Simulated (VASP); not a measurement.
# Nb2Te5 (F-43m) in VASP: single point with PBE

Aim: the single point of Nb2Te5 with PBE.

Program: VASP 6.6.1. These are calculated values, not measurements. Logs are shortened: lines on timing, memory, paths and dates and some standing lists are left out, and cuts for length are marked.

### Step 1. The cell of the first run

The structure is cubic, space group F-43m (No. 216). The conventional cell has a = 10.341 Å, b = 10.341 Å, c = 10.341 Å, α = 90.00°, β = 90.00°, γ = 90.00°. Within 3.4 Å of Nb (site symmetry -43m) lie 4 Te at 2.56 Å. Within 5.6 Å of Nb (site symmetry -43m) lie 16 Te at 4.24 to 4.48 Å and 6 Nb at 5.17 Å. Within 3.4 Å of Te (site symmetry 3m) lie 1 Nb at 2.56 Å and 3 Te at 3.14 Å. Within 5.7 Å of Te (site symmetry -43m) lie 12 Te at 4.35 Å and 8 Nb at 4.48 Å.

The cell was generated, and may not be a known phase.

### Step 2. Single point, PBE

File INCAR:

```
ALGO     = Normal         # electronic algorithm
EDIFF    = 1E-6           # SCF threshold, eV
ENCUT    = 500            # plane-wave cutoff, eV
GGA      = PE             # functional
GGA_COMPAT= False        
ISIF     = 2              # what is computed and relaxed
ISMEAR   = 0              # smearing method
LASPH    = True           # aspherical terms in the spheres
LCHARG   = False          # write CHGCAR
LREAL    = False          # projectors in reciprocal space
LWAVE    = False          # write WAVECAR
NBANDS   = 37             # bands
NELM     = 120            # most SCF steps
PREC     = Accurate       # precision mode
SIGMA    = 0.2            # smearing width, eV
```

File KPOINTS:

```
k-points
0
Gamma
  3 3 3
```

File POSCAR:

```
Nb2Te5
1.0
    0.0000000000      5.1706426773      5.1706426773
    5.1706426773      0.0000000000      5.1706426773
    5.1706426773      5.1706426773      0.0000000000
Nb Te
2 5
Direct
    0.0000000000      0.0000000000      0.0000000000
    0.5000000000      0.5000000000      0.5000000000
    0.8573023268      0.8573023268      0.8573023268
    0.8573023268      0.8573023268      0.4280930195
    0.8573023268      0.4280930195      0.8573023268
    0.4280930195      0.8573023268      0.8573023268
    0.2500000000      0.2500000000      0.2500000000
```

Potentials or basis: VASP PAW PBE potentials, release 64 (Nb_sv, Te).

Started as:

```sh
$ cat potpaw_PBE.64/Nb_sv/POTCAR potpaw_PBE.64/Te/POTCAR > POTCAR
$ mpirun -np 1 vasp_std > vasp.out
```

OUTCAR:

```text
EDIFF = 1E-6
   ENCUT = 500
   GGA = PE
   ISIF = 2
   ISMEAR = 0
   LASPH = True
   LREAL = False
   NELM = 120
   PREC = Accurate

 ion  position               nearest neighbor table
   1  0.000  0.000  0.000-   4 2.56   5 2.56   6 2.56   3 2.56
   2  0.500  0.500  0.500-
   3  0.857  0.857  0.857-   1 2.56   4 3.14   5 3.14   6 3.14
   4  0.857  0.857  0.428-   1 2.56   3 3.14   5 3.14   6 3.14
   5  0.857  0.428  0.857-   1 2.56   3 3.14   4 3.14   6 3.14
   6  0.428  0.857  0.857-   1 2.56   3 3.14   4 3.14   5 3.14
   7  0.250  0.250  0.250-

  LATTYP: Found a face centered cubic cell.
 ALAT       =    10.3412853546

  Lattice vectors:

 A1 = (   0.0000000000,   5.1706426773,   5.1706426773)
 A2 = (   5.1706426773,   0.0000000000,   5.1706426773)
 A3 = (   5.1706426773,   5.1706426773,   0.0000000000)

Analysis of symmetry for initial positions (statically):
=====================================================================
 Subroutine PRICEL returns:
 Original cell was already a primitive cell.

 Routine SETGRP: Setting up the symmetry group for a
 face centered cubic supercell.

 Subroutine GETGRP returns: Found 24 space group operations
 (whereof 24 operations were pure point group operations)
 out of a pool of 48 trial point group operations.

The static configuration has the point symmetry T_d .

Analysis of symmetry for dynamics (positions and initial velocities):
=====================================================================
 Subroutine PRICEL returns:
 Original cell was already a primitive cell.

 Routine SETGRP: Setting up the symmetry group for a
 face centered cubic supercell.

 Subroutine GETGRP returns: Found 24 space group operations
 (whereof 24 operations were pure point group operations)
 out of a pool of 48 trial point group operations.

The dynamic configuration has the point symmetry T_d .

 Subroutine INISYM returns: Found 24 space group operations
 (whereof 24 operations are pure point group operations),
 and found     1 'primitive' translations

----------------------------------------------------------------------------------------

                                     Primitive cell

  volume of cell :     276.4799

  direct lattice vectors                    reciprocal lattice vectors
     0.000000000  5.170642677  5.170642677    -0.096699778  0.096699778  0.096699778
     5.170642677  0.000000000  5.170642677     0.096699778 -0.096699778  0.096699778
     5.170642677  5.170642677  0.000000000     0.096699778  0.096699778 -0.096699778

  length of vectors
     7.312393000  7.312393000  7.312393000     0.167488929  0.167488929  0.167488929

  position of ions in fractional coordinates (direct lattice)
     0.000000000  0.000000000  0.000000000
     0.500000000  0.500000000  0.500000000
     0.857302327  0.857302327  0.857302327
     0.857302327  0.857302327  0.428093019
     0.857302327  0.428093019  0.857302327
     0.428093019  0.857302327  0.857302327
     0.250000000  0.250000000  0.250000000

  ion indices of the primitive-cell ions
   primitive index   ion index
                 1           1
                 2           2
                 3           3
                 4           4
                 5           5
                 6           6
                 7           7

----------------------------------------------------------------------------------------

 KPOINTS: k-points

Automatic generation of k-mesh.
 Grid dimensions read from file:
 generate k-points for:    3    3    3

 Generating k-lattice:

  Cartesian coordinates                     Fractional coordinates (reciprocal lattice)
    -0.032233259  0.032233259  0.032233259     0.333333333  0.000000000  0.000000000
     0.032233259 -0.032233259  0.032233259     0.000000000  0.333333333  0.000000000
     0.032233259  0.032233259 -0.032233259     0.000000000  0.000000000  0.333333333

  Length of vectors
     0.055829643  0.055829643  0.055829643

  Shift w.r.t. Gamma in fractional coordinates (k-lattice)
     0.000000000  0.000000000  0.000000000

 Subroutine IBZKPT returns following result:
 ===========================================

 Found      4 irreducible k-points:

 Following reciprocal coordinates:
            Coordinates               Weight
  0.000000  0.000000  0.000000      1.000000
  0.333333  0.000000  0.000000      8.000000
  0.333333  0.333333  0.000000      6.000000
 -0.333333  0.333333  0.000000     12.000000
   k-points           NKPTS =      4   k-points in BZ     NKDIM =      4   number of bands    NBANDS=     37
   number of dos      NEDOS =    301   number of ions     NIONS =      7
   total plane-waves  NPLWV = 157464
   dimension x,y,z NGX =    54 NGY =   54 NGZ =   54
   dimension x,y,z NGXF=   108 NGYF=  108 NGZF=  108
   ions per type =               2   5
   NGX,Y,Z   is equivalent  to a cutoff of  12.28, 12.28, 12.28 a.u.
   NGXF,Y,Z  is equivalent  to a cutoff of  24.55, 24.55, 24.55 a.u.
 SYSTEM =  unknown system
   PREC   = accura    normal or accurate (medium, high low for compatibility)
   ISTART =      0    job   : 0-new  1-cont  2-samecut
   ICHARG =      2    charge: 1-file 2-atom 10-const
   ISPIN  =      1    spin polarized calculation?
   LNONCOLLINEAR =      F non collinear calculations
   LSORBIT =      F    spin-orbit coupling
   LASPH  =      T    aspherical Exc in radial PAW
   ENCUT  =  500.0 eV  36.75 Ry    6.06 a.u.  13.33 13.33 13.33*2*pi/ulx,y,z
   NELM   =    120;   NELMIN=  2; NELMDL= -5     # of ELM steps
   EDIFF  = 0.1E-05   stopping-criterion for ELM
   LREAL  =      F    real-space projection
   EDIFFG = 0.1E-04   stopping-criterion for IOM
   NSW    =      0    number of steps for IOM
   IBRION =     -1    ionic relax: 0-MD 1-quasi-New 2-CG
   NFREE  =      0    steps in history (QN), initial steepest desc. (CG)
   ISIF   =      2    stress and relaxation
   ISYM   =      2    0-nonsym 1-usesym 2-fastsym
   POTIM  = 0.5000    time-step for ionic-motion
   TEBEG  =    0.0;   TEEND  =   0.0 temperature during run
   PSTRESS=    0.0 pullay stress
   NELECT =      56.0000    total number of electrons
   NUPDOWN=      -1.0000    fix difference up-down
   EMIN   =  10.00;   EMAX   =-10.00  energy-range for DOS
   EFERMI =   0.00;   METHOD = LEGACY
   ISMEAR =     0;   SIGMA  =   0.20  broadening in eV -4-tet -1-fermi 0-gaus
   EFERMI_NEDOS =   21; number of points for ismear=-14 and -15
   IALGO  =     38    algorithm
   IMIX   =      4    mixing-type and parameters
     AMIX     =   0.40;   BMIX     =  1.00
     AMIX_MAG =   1.60;   BMIX_MAG =  1.00
  volume/ion in A,a.u.               =      39.50       266.54
  Fermi-wavevector in a.u.,A,eV,Ry     =   0.961427  1.816834 12.576435  0.924342
  Thomas-Fermi vector in A             =   2.090798
   LORBIT       =      0    0 simple, 1 ext, 2 COOP (PROOUT), +10 PAW based schemes
   GGA     = PE    functional components
   LHFCALC =     F    Hartree Fock is set to
   AEXX    =    0.0000 exact exchange contribution
   IVDW    =     0    specifies the selected vdW correction
   LEPSILON=     F    determine dielectric tensor
   LRPA    =     F    only Hartree local field effects (RPA)
 non-spin polarized calculation
 Gauss-broadening in eV      SIGMA  =   0.20
  energy-cutoff  :      500.00
  volume of cell :      276.48
 maximum number of plane-waves:      7036
 NGX is ok and might be reduce to    54

 number of electron      56.0000003 magnetization

 Free energy of the ion-electron system (eV)
  ---------------------------------------------------
  ext. energy  EPLUGINS =         0.00000000
  ---------------------------------------------------
  free energy    TOTEN  =       -26.51958191 eV

  energy without entropy =      -26.15546063  energy(sigma->0) =      -26.33752127

 E-fermi :   3.8964     XC(G=0):  -8.4241

 val. band max:        3.8515326321   @ k =   0.3333   0.3333   0.0000
 cond. band min:       3.9276497107   @ k =   0.3333   0.0000   0.0000
 fundamental gap:      0.0761170786
 Fermi energy:         3.8963639754

 k-point     1 :       0.0000    0.0000    0.0000
  band No.  band energies     occupation
      1     -52.1370      2.00000
      2     -50.9456      2.00000
      3     -28.1784      2.00000
      4     -28.1784      2.00000
      5     -28.1784      2.00000
      6     -27.1139      2.00000
[... 29 lines left out ...]
     36       5.0366      0.00000
     37       7.0260      0.00000

 k-point     2 :       0.3333    0.0000    0.0000
  band No.  band energies     occupation
      1     -52.1370      2.00000
      2     -50.9456      2.00000
      3     -28.1784      2.00000
      4     -28.1784      2.00000
      5     -28.1784      2.00000
      6     -27.1140      2.00000
[... 29 lines left out ...]
     36       5.5209      0.00000
     37       5.8360      0.00000

 k-point     3 :       0.3333    0.3333    0.0000
  band No.  band energies     occupation
      1     -52.1370      2.00000
      2     -50.9456      2.00000
      3     -28.1784      2.00000
      4     -28.1784      2.00000
      5     -28.1784      2.00000
      6     -27.1140      2.00000
[... 29 lines left out ...]
     36       5.9341      0.00000
     37       6.3381      0.00000

 k-point     4 :      -0.3333    0.3333    0.0000
  band No.  band energies     occupation
      1     -52.1370      2.00000
      2     -50.9456      2.00000
      3     -28.1784      2.00000
      4     -28.1784      2.00000
      5     -28.1784      2.00000
      6     -27.1140      2.00000
[... 29 lines left out ...]
     36       5.9253      0.00000
     37       6.0659      0.00000

------------------------ aborting loop because EDIFF is reached ----------------------------------------

  FORCE on cell =-STRESS in cart. coord.  units (eV):
  Direction    XX          YY          ZZ          XY          YZ          ZX
  --------------------------------------------------------------------------------------
  -------------------------------------------------------------------------------------
  Total        0.3503105      0.3503105      0.3503105      0.0000000      0.0000000      0.0000000
  in kB        2.0300190      2.0300190      2.0300190      0.0000000      0.0000000      0.0000000
  external PRESSURE =       2.0300190 kB  Pullay stress =       0.0000000 kB

 VOLUME and BASIS-vectors are now :
 -----------------------------------------------------------------------------
  energy-cutoff  :      500.00
  volume of cell :      276.48
      direct lattice vectors                 reciprocal lattice vectors
     0.000000000  5.170642677  5.170642677    -0.096699778  0.096699778  0.096699778
     5.170642677  0.000000000  5.170642677     0.096699778 -0.096699778  0.096699778
     5.170642677  5.170642677  0.000000000     0.096699778  0.096699778 -0.096699778

 POSITION                                       TOTAL-FORCE (eV/Angst)
 -----------------------------------------------------------------------------------
      0.00000      0.00000      0.00000        -0.000000     -0.000000     -0.000000
      5.17064      5.17064      5.17064        -0.000000     -0.000000     -0.000000
      8.86561      8.86561      8.86561         0.057796      0.057796      0.057796
      6.64632      6.64632      8.86561        -0.057796     -0.057796      0.057796
      6.64632      8.86561      6.64632        -0.057796      0.057796     -0.057796
      8.86561      6.64632      6.64632         0.057796     -0.057796     -0.057796
      2.58532      2.58532      2.58532        -0.000000     -0.000000     -0.000000
 -----------------------------------------------------------------------------------
    total drift:                               -0.000000     -0.000000     -0.000000

  FREE ENERGIE OF THE ION-ELECTRON SYSTEM (eV)
  ---------------------------------------------------
  free  energy   TOTEN  =       -26.5195819085 eV

  energy  without entropy=      -26.1554606337  energy(sigma->0) =      -26.33752127
```

It took 99 s on 1 thread of Intel Xeon 8481C, shared host; peak memory 0.4 GiB.

What came out:

* Free energy: -26.5196 eV
* Pressure: 0.2 GPa
* Largest force: 0.100 eV/Å
* Band gap on the k mesh: zero (bands 28 and 29 overlap by 0.06 eV)

Forces in eV/Å, atoms in the order of the input:
```
Nb   0.000  0.000  0.000
Nb   0.000  0.000  0.000
Te   0.058  0.058  0.058
Te  -0.058 -0.058  0.058
Te  -0.058  0.058 -0.058
Te   0.058 -0.058 -0.058
Te   0.000  0.000  0.000
```

Caveat: spin-orbit coupling is left out, which moves the levels of the heavy elements.

The gap in the log of VASP goes by the Fermi energy; the results here count the filled bands.